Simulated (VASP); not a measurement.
# Ni (P6/mmm) in VASP: relaxation of cell and atoms with r2SCAN

Aim: the relaxation of cell and atoms of Ni with r2SCAN.

All numbers are computed with VASP 6.6.1; they aren't measurements. Logs are shortened: lines on timing, memory, paths and dates and some standing lists are left out, and cuts for length are marked.

**1. The cell of the first run**

Symmetry: P6/mmm, No. 191, hexagonal system. The conventional cell has a = 3.954 Å, b = 3.954 Å, c = 2.424 Å, α = 90.00°, β = 90.00°, γ = 120.00°. Ni (site symmetry 6/mmm) has 14 Ni at 2.42 to 2.58 Å within 3.2 Å. Within 3.0 Å of Ni (site symmetry -6m2) lie 11 Ni at 2.28 to 2.58 Å.

This isn't the form of Ni at room conditions, which is fcc.

**2. Relaxation of cell and atoms, r2SCAN, collinear spin, ferromagnetic start**

File POSCAR:

```
Ni
1.0
    3.9540713024      0.0000000000      0.0000000000
   -1.9770356512      3.4243261962      0.0000000000
    0.0000000000      0.0000000000      2.4238457083
Ni
3
Direct
    0.0000000000      0.0000000000      0.0000000000
    0.3333333333      0.6666666667      0.5000000000
    0.6666666667      0.3333333333      0.5000000000
```

File INCAR.step1:

```
PREC = Accurate
ENCUT = 600
ISMEAR = -1
SIGMA = 0.05
LREAL = False
LASPH = True
NELM = 150
ISPIN = 2
MAGMOM = 0.8 0.8 0.8
LMAXMIX = 4
GGA = PE
ALGO = Normal
EDIFF = 1E-4
LWAVE = True
LCHARG = False
KPAR = 4
```

File INCAR.step2:

```
PREC = Accurate
ENCUT = 600
EDIFF = 1E-6
ISMEAR = -1
SIGMA = 0.05
LREAL = False
LASPH = True
NELM = 150
ALGO = Normal
ISIF = 3
LWAVE = False
LCHARG = False
ISPIN = 2
MAGMOM = 0.8 0.8 0.8
LORBIT = 11
LMAXMIX = 4
METAGGA = R2SCAN
LMIXTAU = True
IBRION = 2
NSW = 80
EDIFFG = -0.01
ISTART = 1
KPAR = 4
```

File KPOINTS:

```
Automatic mesh
0
Gamma
  9 9 13
```

Potentials or basis: VASP PAW PBE potentials, release 64 (Ni).

The run is started by

```sh
> cat potpaw_PBE.64/Ni/POTCAR > POTCAR
> cp INCAR.step1 INCAR
> mpirun -np 4 vasp_std > vasp.out
> cp INCAR.step2 INCAR
> mpirun -np 4 vasp_std > vasp.out
```

OUTCAR:

```text
PREC = Accurate
   ENCUT = 600
   EDIFF = 1E-6
   ISMEAR = -1
   LREAL = False
   LASPH = True
   NELM = 150
   ISIF = 3
   ISPIN = 2
   LORBIT = 11
   METAGGA = R2SCAN
   IBRION = 2
   NSW = 80
   EDIFFG = -0.01
   ISTART = 1

 ion  position               nearest neighbor table
   1  0.000  0.000  0.000-   2 2.58   3 2.58   2 2.58   3 2.58   2 2.58   2 2.58   3 2.58   3 2.58
                             3 2.58   3 2.58   2 2.58   2 2.58
   2  0.333  0.667  0.500-   3 2.28   3 2.28   3 2.28   1 2.58   1 2.58   1 2.58   1 2.58   1 2.58
                             1 2.58
   3  0.667  0.333  0.500-   2 2.28   2 2.28   2 2.28   1 2.58   1 2.58   1 2.58   1 2.58   1 2.58
                             1 2.58

  LATTYP: Found a hexagonal cell.
 ALAT       =     3.9540713024
 C/A-ratio  =     0.6130000000

  Lattice vectors:

 A1 = (   3.9540713024,   0.0000000000,   0.0000000000)
 A2 = (  -1.9770356512,   3.4243261962,   0.0000000000)
 A3 = (   0.0000000000,   0.0000000000,   2.4238457083)

Analysis of symmetry for initial positions (statically):
=====================================================================
 Subroutine PRICEL returns:
 Original cell was already a primitive cell.

 Routine SETGRP: Setting up the symmetry group for a
 hexagonal supercell.

 Subroutine GETGRP returns: Found 24 space group operations
 (whereof 24 operations were pure point group operations)
 out of a pool of 24 trial point group operations.

The static configuration has the point symmetry D_6h.

Analysis of symmetry for dynamics (positions and initial velocities):
=====================================================================
 Subroutine PRICEL returns:
 Original cell was already a primitive cell.

 Routine SETGRP: Setting up the symmetry group for a
 hexagonal supercell.

 Subroutine GETGRP returns: Found 24 space group operations
 (whereof 24 operations were pure point group operations)
 out of a pool of 24 trial point group operations.

The dynamic configuration has the point symmetry D_6h.

Analysis of structural, dynamic, and magnetic symmetry:
=====================================================================
 Subroutine PRICEL returns:
 Original cell was already a primitive cell.

 Routine SETGRP: Setting up the symmetry group for a
 hexagonal supercell.

 Subroutine GETGRP returns: Found 24 space group operations
 (whereof 24 operations were pure point group operations)
 out of a pool of 24 trial point group operations.

The overall configuration has the point symmetry D_6h.

 Subroutine INISYM returns: Found 24 space group operations
 (whereof 24 operations are pure point group operations),
 and found     1 'primitive' translations

----------------------------------------------------------------------------------------

                                     Primitive cell

  volume of cell :      32.8189

  direct lattice vectors                    reciprocal lattice vectors
     3.954071302  0.000000000  0.000000000     0.252903887  0.146014127  0.000000000
    -1.977035651  3.424326196  0.000000000     0.000000000  0.292028254  0.000000000
     0.000000000  0.000000000  2.423845708     0.000000000  0.000000000  0.412567515

  length of vectors
     3.954071302  3.954071302  2.423845708     0.292028254  0.292028254  0.412567515

  position of ions in fractional coordinates (direct lattice)
     0.000000000  0.000000000  0.000000000
     0.333333333  0.666666667  0.500000000
     0.666666667  0.333333333  0.500000000

  ion indices of the primitive-cell ions
   primitive index   ion index
                 1           1
                 2           2
                 3           3

----------------------------------------------------------------------------------------

 KPOINTS: Automatic mesh

Automatic generation of k-mesh.
 Grid dimensions read from file:
 generate k-points for:    9    9   13

 Generating k-lattice:

  Cartesian coordinates                     Fractional coordinates (reciprocal lattice)
     0.028100432  0.016223792  0.000000000     0.111111111  0.000000000  0.000000000
     0.000000000  0.032447584  0.000000000     0.000000000  0.111111111  0.000000000
     0.000000000  0.000000000  0.031735963     0.000000000  0.000000000  0.076923077

  Length of vectors
     0.032447584  0.032447584  0.031735963

  Shift w.r.t. Gamma in fractional coordinates (k-lattice)
     0.000000000  0.000000000  0.000000000

 Subroutine IBZKPT returns following result:
 ===========================================

 Found     84 irreducible k-points:

 Following reciprocal coordinates:
            Coordinates               Weight
  0.000000  0.000000  0.000000      1.000000
  0.111111  0.000000  0.000000      6.000000
  0.222222  0.000000  0.000000      6.000000
  0.333333  0.000000  0.000000      6.000000
  0.444444  0.000000  0.000000      6.000000
  0.111111  0.111111  0.000000      6.000000
[... 16 lines left out ...]
  0.333333  0.222222  0.076923     24.000000
  0.333333  0.333333  0.076923      4.000000
 [... further k-points ...]
   k-points           NKPTS =     84   k-points in BZ     NKDIM =     84   number of bands    NBANDS=     20
   number of dos      NEDOS =    301   number of ions     NIONS =      3
   total plane-waves  NPLWV =  20480
   dimension x,y,z NGX =    32 NGY =   32 NGZ =   20
   dimension x,y,z NGXF=    64 NGYF=   64 NGZF=   40
   ions per type =               3
   NGX,Y,Z   is equivalent  to a cutoff of  13.45, 13.45, 13.72 a.u.
   NGXF,Y,Z  is equivalent  to a cutoff of  26.91, 26.91, 27.44 a.u.
 SYSTEM =  unknown system
   PREC   = accura    normal or accurate (medium, high low for compatibility)
   ISTART =      1    job   : 0-new  1-cont  2-samecut
   ICHARG =      0    charge: 1-file 2-atom 10-const
   ISPIN  =      2    spin polarized calculation?
   LNONCOLLINEAR =      F non collinear calculations
   LSORBIT =      F    spin-orbit coupling
   LASPH  =      T    aspherical Exc in radial PAW
   ENCUT  =  600.0 eV  44.10 Ry    6.64 a.u.   7.90  7.90  4.84*2*pi/ulx,y,z
   NELM   =    150;   NELMIN=  2; NELMDL=  0     # of ELM steps
   EDIFF  = 0.1E-05   stopping-criterion for ELM
   LREAL  =      F    real-space projection
   EDIFFG = -.1E-01   stopping-criterion for IOM
   NSW    =     80    number of steps for IOM
   IBRION =      2    ionic relax: 0-MD 1-quasi-New 2-CG
   NFREE  =      1    steps in history (QN), initial steepest desc. (CG)
   ISIF   =      3    stress and relaxation
   ISYM   =      2    0-nonsym 1-usesym 2-fastsym
   POTIM  = 0.5000    time-step for ionic-motion
   TEBEG  =    0.0;   TEEND  =   0.0 temperature during run
   PSTRESS=    0.0 pullay stress
   NELECT =      30.0000    total number of electrons
   NUPDOWN=      -1.0000    fix difference up-down
   EMIN   =  10.00;   EMAX   =-10.00  energy-range for DOS
   EFERMI =   0.00;   METHOD = LEGACY
   ISMEAR =    -1;   SIGMA  =   0.05  broadening in eV -4-tet -1-fermi 0-gaus
   EFERMI_NEDOS =   21; number of points for ismear=-14 and -15
   IALGO  =     38    algorithm
   IMIX   =      4    mixing-type and parameters
     AMIX     =   0.40;   BMIX     =  1.00
     AMIX_MAG =   1.60;   BMIX_MAG =  1.00
  volume/ion in A,a.u.               =      10.94        73.82
  Fermi-wavevector in a.u.,A,eV,Ry     =   1.588816  3.002428 34.345698  2.524338
  Thomas-Fermi vector in A             =   2.687762
   LORBIT       =     11    0 simple, 1 ext, 2 COOP (PROOUT), +10 PAW based schemes
   METAGGA = R2SCAN    functional components
   LHFCALC =     F    Hartree Fock is set to
   AEXX    =    0.0000 exact exchange contribution
   IVDW    =     0    specifies the selected vdW correction
   LEPSILON=     F    determine dielectric tensor
   LRPA    =     F    only Hartree local field effects (RPA)
 conjugate gradient relaxation of ions
 spin polarized calculation
  energy-cutoff  :      600.00
  volume of cell :       32.82
 maximum number of plane-waves:      1110
 NGX is ok and might be reduce to    32

--------------------------------------- Ionic step        1  -------------------------------------------

 number of electron      30.0000012 magnetization       2.0545708

 Free energy of the ion-electron system (eV)
  ---------------------------------------------------
  ext. energy  EPLUGINS =         0.00000000
  ---------------------------------------------------
  free energy    TOTEN  =       -35.42065345 eV

  energy without entropy =      -35.38773340  energy(sigma->0) =      -35.40419342

------------------------ aborting loop because EDIFF is reached ----------------------------------------

  FORCE on cell =-STRESS in cart. coord.  units (eV):
  Direction    XX          YY          ZZ          XY          YZ          ZX
  --------------------------------------------------------------------------------------
  -------------------------------------------------------------------------------------
  Total       -0.6567883     -0.6567883     -1.1382005      0.0000000      0.0000000      0.0000000
  in kB      -32.0635359    -32.0635359    -55.5654401      0.0000000      0.0000000      0.0000000
  external PRESSURE =     -39.8975040 kB  Pullay stress =       0.0000000 kB
[... 96 lines left out ...]
  energy  without entropy=      -35.3974676751  energy(sigma->0) =      -35.41375615

--------------------------------------- Ionic step        4  -------------------------------------------

 number of electron      30.0000008 magnetization       2.0442803

 Free energy of the ion-electron system (eV)
  ---------------------------------------------------
  ext. energy  EPLUGINS =         0.00000000
  ---------------------------------------------------
  free energy    TOTEN  =       -35.43041788 eV

  energy without entropy =      -35.39756032  energy(sigma->0) =      -35.41398910

 E-fermi :   9.4825     XC(G=0): -14.4613

 val. band max:        9.4746327028   @ k =   0.1111   0.1111   0.2308
 cond. band min:       9.4850466203   @ k =   0.1111   0.1111   0.1538
 fundamental gap:      0.0104139175
 Fermi energy:         9.4825397458

 spin component 1

 k-point     1 :       0.0000    0.0000    0.0000
  band No.  band energies     occupation
      1       0.0335      1.00000
      2       4.8025      1.00000
      3       5.8841      1.00000
      4       5.8842      1.00000
      5       5.9093      1.00000
      6       5.9094      1.00000
[... 12 lines left out ...]
     19      15.7715      0.00000
[... 515 lines left out ...]
      6       6.1561      1.00000
[... 12 lines left out ...]
     19      21.3905      0.00000
     20      21.4711      0.00000

 [... further k-points ...]

 spin component 2

 k-point     1 :       0.0000    0.0000    0.0000
  band No.  band energies     occupation
      1      -0.1995      1.00000
      2       5.5276      1.00000
      3       6.5786      1.00000
      4       6.5786      1.00000
      5       6.6797      1.00000
      6       6.6798      1.00000
[... 12 lines left out ...]
     19      16.0658      0.00000
[... 560 lines left out ...]
  FREE ENERGIE OF THE ION-ELECTRON SYSTEM (eV)
  ---------------------------------------------------
  free  energy   TOTEN  =       -35.4304178822 eV

  energy  without entropy=      -35.3975603192  energy(sigma->0) =      -35.41398910

 reached required accuracy - stopping structural energy minimisation

 total charge

# of ion       s       p       d       tot
------------------------------------------
    1        0.500   0.511   8.319   9.330
    2        0.534   0.534   8.358   9.426
    3        0.534   0.534   8.358   9.426
--------------------------------------------------
tot          1.568   1.579  25.034  28.182

 magnetization (x)

# of ion       s       p       d       tot
------------------------------------------
    1       -0.005  -0.039   0.723   0.679
    2       -0.011  -0.040   0.762   0.711
    3       -0.011  -0.040   0.762   0.711
--------------------------------------------------
tot         -0.028  -0.119   2.246   2.100
```

Run time: 13 min. Hardware: 4 MPI ranks of Oxide Virtual Turin-like, shared host; peak memory 0.22 GiB.

What came out:

```
Free energy                                           : -35.4304 eV
Relaxed volume                                        : 10.72 Å³/atom
Relaxed cell                                          : a = 3.938 Å, b = 3.938 Å, c = 2.394 Å, α = 90.00°, β = 90.00°, γ = 120.00°
Space group after relaxing (to 0.1 Å)                 : P6/mmm (No. 191)
Energy gained by relaxing                             : 3.3 meV/atom
Ionic steps                                           : 4
Pressure after relaxing                               : 0.0 GPa
Net moment                                            : 2.04 μB per cell
Site moments                                          : Ni +0.68, +0.71 (each value once) μB
Valence electrons inside the program's atomic spheres : Ni 9.33, 9.43 (each value once)
```

Step by step:
```tsv
step	energy change (eV)	largest force (eV/Å)	pressure (GPa)	volume (Å³)
1	0.0000	0.0000	-3.99	32.82
2	-0.0018	0.0000	4.29	31.54
3	-0.0094	0.0000	0.17	32.13
4	-0.0098	0.0000	-0.02	32.16
```

Final structure:
```yaml
crystal:
  lattice:
    - [3.93811, 0.00000, 0.00000]
    - [-1.96906, 3.41050, 0.00000]
    - [0.00000, 0.00000, 2.39414]
  atoms:
    - { symbol: Ni, position: [0.00000, 0.00000, 0.00000] }
    - { symbol: Ni, position: [0.33333, 0.66667, 0.50000] }
    - { symbol: Ni, position: [0.66667, 0.33333, 0.50000] }
```

Levels at points of the mesh, in eV from the Fermi level:
Spin up:
| k point | band 12 | band 13 | band 14 | band 15 | band 16 | band 17 | band 18 | band 19 | band 20 |
| --- | --- | --- | --- | --- | --- | --- | --- | --- | --- |
| (0.00, 0.00, 0.00) | -1.98 | -1.82 | -1.82 | -0.76 | -0.76 | 6.23 | 6.23 | 6.29 | 6.29 |
Spin down:
| k point | band 12 | band 13 | band 14 | band 15 | band 16 | band 17 |
| --- | --- | --- | --- | --- | --- | --- |
| (0.00, 0.00, 0.00) | -1.07 | -0.82 | -0.82 | 0.30 | 0.30 | 6.57 |

Caveat: the PAW data sets were made with another functional, which shifts forces and pressure a little.
